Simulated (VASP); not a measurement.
# AlN (P6_3mc) in VASP: a series of runs

Runs on AlN. Level: r2SCAN. Tasks: single point.

All numbers are computed with VASP 6.6.1; they aren't measurements. Logs are shortened: lines on timing, memory, paths and dates and some standing lists are left out, and cuts for length are marked.

**Measured values to compare with.**

From “Structural and optical properties of self-assembled AlN nanowires grown on SiO2/Si substrates by molecular beam epitaxy”, 2024, arxiv:2402.00216, for a bulk crystal of AlN at 0 K: band gap 6.0343 eV (an exciton energy, a little under the gap).

“Self-assembly of well-separated AlN nanowires directly on sputtered metallic TiN films”, 2019, arxiv:1910.07391 quotes, for a bulk crystal of AlN at 10 K: band gap 6.034 eV (an exciton energy, a little under the gap).

The runs below are set against these values where they give the same quantity.

**1. The cell of the first run**

Symmetry: P6_3mc, No. 186, hexagonal system. The conventional cell has a = 3.113 Å, b = 3.113 Å, c = 4.981 Å, α = 90.00°, β = 90.00°, γ = 120.00°. Al (site symmetry 3m) has 4 N at 1.89 to 1.90 Å within 2.5 Å. N (site symmetry 3m) has 4 Al at 1.89 to 1.90 Å within 2.5 Å.

**2. Single point, r2SCAN**

POSCAR

```
AlN
1.0
    3.1130000000      0.0000000000      0.0000000000
   -1.5565000000      2.6959370820      0.0000000000
    0.0000000000      0.0000000000      4.9810000000
Al N
2 2
Direct
    0.3333333333      0.6666666667     -0.0009063298
    0.6666666667      0.3333333333      0.4990936702
    0.3333333333      0.6666666667      0.3809063298
    0.6666666667      0.3333333333      0.8809063298
```

INCAR.step1

```
  PREC = Accurate
  ENCUT = 520
  ISMEAR = 0
  SIGMA = 0.02
  LREAL = F
  LASPH = T
  NELM = 80
  NBANDS = 16
  GGA = PE
  ALGO = Normal
  EDIFF = 1E-4
  LWAVE = T
  LCHARG = F
```

INCAR.step2

```
  PREC = Accurate
  ENCUT = 520
  EDIFF = 1E-6
  ISMEAR = 0
  SIGMA = 0.02
  LREAL = F
  LASPH = T
  NELM = 80
  ALGO = Normal
  ISIF = 2
  LWAVE = F
  LCHARG = F
  METAGGA = R2SCAN
  LMIXTAU = T
  NBANDS = 16
  ISTART = 1
```

KPOINTS

```
regular mesh
0
Gamma
  12 12 6
```

Potentials or basis: VASP PAW PBE potentials, release 64 (Al, N).

Run with:

```
$ cat potpaw_PBE.64/Al/POTCAR potpaw_PBE.64/N/POTCAR > POTCAR
$ cp INCAR.step1 INCAR
$ mpirun -np 1 vasp_std > vasp.out
$ cp INCAR.step2 INCAR
$ mpirun -np 1 vasp_std > vasp.out
```

OUTCAR:

```text
PREC = Accurate
   ENCUT = 520
   EDIFF = 1E-6
   ISMEAR = 0
   LREAL = F
   LASPH = T
   NELM = 80
   ISIF = 2
   METAGGA = R2SCAN
   ISTART = 1

 ion  position               nearest neighbor table
   1  0.333  0.667  0.999-   4 1.89   4 1.89   4 1.89   3 1.90   2 3.07   2 3.07   2 3.07   2 3.07
                             2 3.07   2 3.07
   2  0.667  0.333  0.499-   3 1.89   3 1.89   3 1.89   4 1.90   1 3.07   1 3.07   1 3.07   1 3.07
                             1 3.07   1 3.07
   3  0.333  0.667  0.381-   2 1.89   2 1.89   2 1.89   1 1.90
   4  0.667  0.333  0.881-   1 1.89   1 1.89   1 1.89   2 1.90

  LATTYP: Found a hexagonal cell.
 ALAT       =     3.1130000000
 C/A-ratio  =     1.6000642467

  Lattice vectors:

 A1 = (   3.1130000000,   0.0000000000,   0.0000000000)
 A2 = (  -1.5565000000,   2.6959370820,   0.0000000000)
 A3 = (   0.0000000000,   0.0000000000,   4.9810000000)

Analysis of symmetry for initial positions (statically):
=====================================================================
 Subroutine PRICEL returns:
 Original cell was already a primitive cell.

 Routine SETGRP: Setting up the symmetry group for a
 hexagonal supercell.

 Subroutine GETGRP returns: Found 12 space group operations
 (whereof  6 operations were pure point group operations)
 out of a pool of 24 trial point group operations.

The static configuration has the point symmetry C_3v.
 The point group associated with its full space group is C_6v.

Analysis of symmetry for dynamics (positions and initial velocities):
=====================================================================
 Subroutine PRICEL returns:
 Original cell was already a primitive cell.

 Routine SETGRP: Setting up the symmetry group for a
 hexagonal supercell.

 Subroutine GETGRP returns: Found 12 space group operations
 (whereof  6 operations were pure point group operations)
 out of a pool of 24 trial point group operations.

The dynamic configuration has the point symmetry C_3v.
 The point group associated with its full space group is C_6v.

 Subroutine INISYM returns: Found 12 space group operations
 (whereof  6 operations are pure point group operations),
 and found     1 'primitive' translations

----------------------------------------------------------------------------------------

                                     Primitive cell

  volume of cell :      41.8028

  direct lattice vectors                    reciprocal lattice vectors
     3.113000000  0.000000000  0.000000000     0.321233537  0.185464269  0.000000000
    -1.556500000  2.695937082  0.000000000     0.000000000  0.370928538  0.000000000
     0.000000000  0.000000000  4.981000000     0.000000000  0.000000000  0.200762899

  length of vectors
     3.113000000  3.113000000  4.981000000     0.370928538  0.370928538  0.200762899

  position of ions in fractional coordinates (direct lattice)
     0.333333333  0.666666667  0.999093670
     0.666666667  0.333333333  0.499093670
     0.333333333  0.666666667  0.380906330
     0.666666667  0.333333333  0.880906330

  ion indices of the primitive-cell ions
   primitive index   ion index
                 1           1
                 2           2
                 3           3
                 4           4

----------------------------------------------------------------------------------------

 KPOINTS: regular mesh

Automatic generation of k-mesh.
 Grid dimensions read from file:
 generate k-points for:   12   12    6

 Generating k-lattice:

  Cartesian coordinates                     Fractional coordinates (reciprocal lattice)
     0.026769461  0.015455356  0.000000000     0.083333333  0.000000000  0.000000000
     0.000000000  0.030910711  0.000000000     0.000000000  0.083333333  0.000000000
     0.000000000  0.000000000  0.033460483     0.000000000  0.000000000  0.166666667

  Length of vectors
     0.030910711  0.030910711  0.033460483

  Shift w.r.t. Gamma in fractional coordinates (k-lattice)
     0.000000000  0.000000000  0.000000000

 Subroutine IBZKPT returns following result:
 ===========================================

 Found     76 irreducible k-points:

 Following reciprocal coordinates:
            Coordinates               Weight
  0.000000  0.000000  0.000000      1.000000
  0.083333  0.000000  0.000000      6.000000
  0.166667  0.000000  0.000000      6.000000
  0.250000  0.000000  0.000000      6.000000
  0.333333  0.000000  0.000000      6.000000
  0.416667  0.000000  0.000000      6.000000
[... 16 lines left out ...]
  0.250000  0.000000  0.166667     12.000000
  0.333333  0.000000  0.166667     12.000000
 [... further k-points ...]
   k-points           NKPTS =     76   k-points in BZ     NKDIM =     76   number of bands    NBANDS=     16
   number of dos      NEDOS =    301   number of ions     NIONS =      4
   total plane-waves  NPLWV =  23040
   dimension x,y,z NGX =    24 NGY =   24 NGZ =   40
   dimension x,y,z NGXF=    48 NGYF=   48 NGZF=   80
   ions per type =               2   2
   NGX,Y,Z   is equivalent  to a cutoff of  12.82, 12.82, 13.35 a.u.
   NGXF,Y,Z  is equivalent  to a cutoff of  25.63, 25.63, 26.70 a.u.
 SYSTEM =  unknown system
   PREC   = accura    normal or accurate (medium, high low for compatibility)
   ISTART =      1    job   : 0-new  1-cont  2-samecut
   ICHARG =      0    charge: 1-file 2-atom 10-const
   ISPIN  =      1    spin polarized calculation?
   LNONCOLLINEAR =      F non collinear calculations
   LSORBIT =      F    spin-orbit coupling
   LASPH  =      T    aspherical Exc in radial PAW
   ENCUT  =  520.0 eV  38.22 Ry    6.18 a.u.   5.79  5.79  9.26*2*pi/ulx,y,z
   NELM   =     80;   NELMIN=  2; NELMDL=  0     # of ELM steps
   EDIFF  = 0.1E-05   stopping-criterion for ELM
   LREAL  =      F    real-space projection
   EDIFFG = 0.1E-04   stopping-criterion for IOM
   NSW    =      0    number of steps for IOM
   IBRION =     -1    ionic relax: 0-MD 1-quasi-New 2-CG
   NFREE  =      0    steps in history (QN), initial steepest desc. (CG)
   ISIF   =      2    stress and relaxation
   ISYM   =      2    0-nonsym 1-usesym 2-fastsym
   POTIM  = 0.5000    time-step for ionic-motion
   TEBEG  =    0.0;   TEEND  =   0.0 temperature during run
   PSTRESS=    0.0 pullay stress
   NELECT =      16.0000    total number of electrons
   NUPDOWN=      -1.0000    fix difference up-down
   EMIN   =  10.00;   EMAX   =-10.00  energy-range for DOS
   EFERMI =   0.00;   METHOD = LEGACY
   ISMEAR =     0;   SIGMA  =   0.02  broadening in eV -4-tet -1-fermi 0-gaus
   EFERMI_NEDOS =   21; number of points for ismear=-14 and -15
   IALGO  =     38    algorithm
   IMIX   =      4    mixing-type and parameters
     AMIX     =   0.40;   BMIX     =  1.00
     AMIX_MAG =   1.60;   BMIX_MAG =  1.00
  volume/ion in A,a.u.               =      10.45        70.52
  Fermi-wavevector in a.u.,A,eV,Ry     =   1.188629  2.246183 19.222843  1.412839
  Thomas-Fermi vector in A             =   2.324754
   LORBIT       =      0    0 simple, 1 ext, 2 COOP (PROOUT), +10 PAW based schemes
   METAGGA = R2SCAN    functional components
   LHFCALC =     F    Hartree Fock is set to
   AEXX    =    0.0000 exact exchange contribution
   IVDW    =     0    specifies the selected vdW correction
   LEPSILON=     F    determine dielectric tensor
   LRPA    =     F    only Hartree local field effects (RPA)
 non-spin polarized calculation
 Gauss-broadening in eV      SIGMA  =   0.02
  energy-cutoff  :      520.00
  volume of cell :       41.80
 maximum number of plane-waves:      1152
 NGX is ok and might be reduce to    24

 number of electron      15.9999997 magnetization

 Free energy of the ion-electron system (eV)
  ---------------------------------------------------
  ext. energy  EPLUGINS =         0.00000000
  ---------------------------------------------------
  free energy    TOTEN  =       -38.45556809 eV

  energy without entropy =      -38.45556809  energy(sigma->0) =      -38.45556809

 E-fermi :   5.9813     XC(G=0): -11.3961

 val. band max:        5.8832243586   @ k =   0.0000   0.0000   0.0000
 cond. band min:      10.7544086161   @ k =   0.0000   0.0000   0.0000
 fundamental gap:      4.8711842575
 Fermi energy:         5.9812525641

 k-point     1 :       0.0000    0.0000    0.0000
  band No.  band energies     occupation
      1     -10.0783      2.00000
      2      -7.9640      2.00000
      3      -0.1687      2.00000
      4       4.9848      2.00000
      5       4.9848      2.00000
      6       5.6491      2.00000
[... 8 lines left out ...]
     15      19.9440      0.00000
     16      19.9500      0.00000

 k-point     2 :       0.0833    0.0000    0.0000
  band No.  band energies     occupation
      1      -9.9897      2.00000
      2      -7.9145      2.00000
      3      -0.0615      2.00000
      4       4.5769      2.00000
      5       4.8663      2.00000
      6       5.2455      2.00000
[... 8 lines left out ...]
     15      20.0076      0.00000
     16      20.0258      0.00000

 k-point     3 :       0.1667    0.0000    0.0000
  band No.  band energies     occupation
      1      -9.7320      2.00000
      2      -7.7799      2.00000
      3       0.2543      2.00000
      4       3.5728      2.00000
      5       4.3690      2.00000
      6       4.5873      2.00000
[... 8 lines left out ...]
     15      19.2123      0.00000
     16      19.4949      0.00000

 k-point     4 :       0.2500    0.0000    0.0000
  band No.  band energies     occupation
      1      -9.3326      2.00000
      2      -7.6030      2.00000
      3       0.7590      2.00000
      4       2.3916      2.00000
      5       3.3922      2.00000
      6       4.2665      2.00000
[... 8 lines left out ...]
     15      18.9873      0.00000
     16      20.0993      0.00000
[... 324 lines left out ...]
 k-point    22 :       0.1667    0.0000    0.1667
  band No.  band energies     occupation
      1      -9.6305      2.00000
      2      -7.9560      2.00000
      3       0.5514      2.00000
      4       3.6417      2.00000
      5       4.1348      2.00000
      6       4.6459      2.00000
[... 8 lines left out ...]
     15      19.3577      0.00000
     16      19.6918      0.00000

 k-point    23 :       0.2500    0.0000    0.1667
  band No.  band energies     occupation
      1      -9.2388      2.00000
      2      -7.7504      2.00000
      3       0.8987      2.00000
      4       2.5573      2.00000
      5       3.2119      2.00000
      6       4.3345      2.00000
[... 8 lines left out ...]
     15      19.2536      0.00000
     16      20.1768      0.00000

 k-point    24 :       0.3333    0.0000    0.1667
  band No.  band energies     occupation
      1      -8.7654      2.00000
      2      -7.5646      2.00000
      3       0.9234      2.00000
      4       1.9004      2.00000
      5       2.5103      2.00000
      6       4.0618      2.00000
[... 8 lines left out ...]
     15      19.3346      0.00000
     16      21.2258      0.00000

 [... further k-points ...]
[... 5 lines left out ...]
  --------------------------------------------------------------------------------------
  -------------------------------------------------------------------------------------
  Total       -0.4058328     -0.4058328     -0.2516140      0.0000000      0.0000000      0.0000000
  in kB      -15.5543664    -15.5543664     -9.6436167      0.0000000      0.0000000      0.0000000
  external PRESSURE =     -13.5841165 kB  Pullay stress =       0.0000000 kB

 VOLUME and BASIS-vectors are now :
 -----------------------------------------------------------------------------
  energy-cutoff  :      520.00
  volume of cell :       41.80
      direct lattice vectors                 reciprocal lattice vectors
     3.113000000  0.000000000  0.000000000     0.321233537  0.185464269  0.000000000
    -1.556500000  2.695937082  0.000000000     0.000000000  0.370928538  0.000000000
     0.000000000  0.000000000  4.981000000     0.000000000  0.000000000  0.200762899

 POSITION                                       TOTAL-FORCE (eV/Angst)
 -----------------------------------------------------------------------------------
     -0.00000      1.79729      4.97649         0.000000     -0.000000     -0.004407
      1.55650      0.89865      2.48599        -0.000000      0.000000     -0.004407
     -0.00000      1.79729      1.89729         0.000000     -0.000000      0.004407
      1.55650      0.89865      4.38779         0.000000      0.000000      0.004407
 -----------------------------------------------------------------------------------
    total drift:                               -0.000000     -0.000000     -0.024113

  FREE ENERGIE OF THE ION-ELECTRON SYSTEM (eV)
  ---------------------------------------------------
  free  energy   TOTEN  =       -38.4555680855 eV

  energy  without entropy=      -38.4555680855  energy(sigma->0) =      -38.45556809
```

Run time: 76 s. Hardware: 1 thread of Intel Xeon 8481C, shared host; peak memory 0.19 GiB.

What came out:

* Free energy: -38.4556 eV
* Pressure: -1.4 GPa
* Largest force: 0.004 eV/Å
* Band gap on the k mesh: 4.87 eV

Forces on the atoms (eV/Å):
```
Al   0.000  0.000 -0.004
Al   0.000  0.000 -0.004
N    0.000  0.000  0.004
N    0.000  0.000  0.004
```

Stress tensor (GPa, compression positive):
```
-1.56  0.00  0.00
 0.00 -1.56  0.00
 0.00  0.00 -0.96
```

Levels at points of the mesh, in eV from the valence-band top:
```tsv
k point	band 5	band 6	band 7	band 8	band 9	band 10	band 11	band 12
(0.00, 0.00, 0.00)	-0.90	-0.23	-0.23	0.00	4.87	7.48	11.58	11.99
(0.50, 0.00, 0.00)	-3.39	-2.15	-1.77	-0.72	6.44	6.53	9.00	11.22
(0.00, 0.00, 0.50)	-0.58	-0.58	-0.58	-0.58	7.20	7.20	11.27	11.27
(0.50, 0.00, 0.50)	-1.51	-1.51	-1.39	-1.39	5.98	5.98	10.11	10.11
```

Caveat: the PAW data sets were made with another functional, which shifts forces and pressure a little.

[end of part 1 of 3]
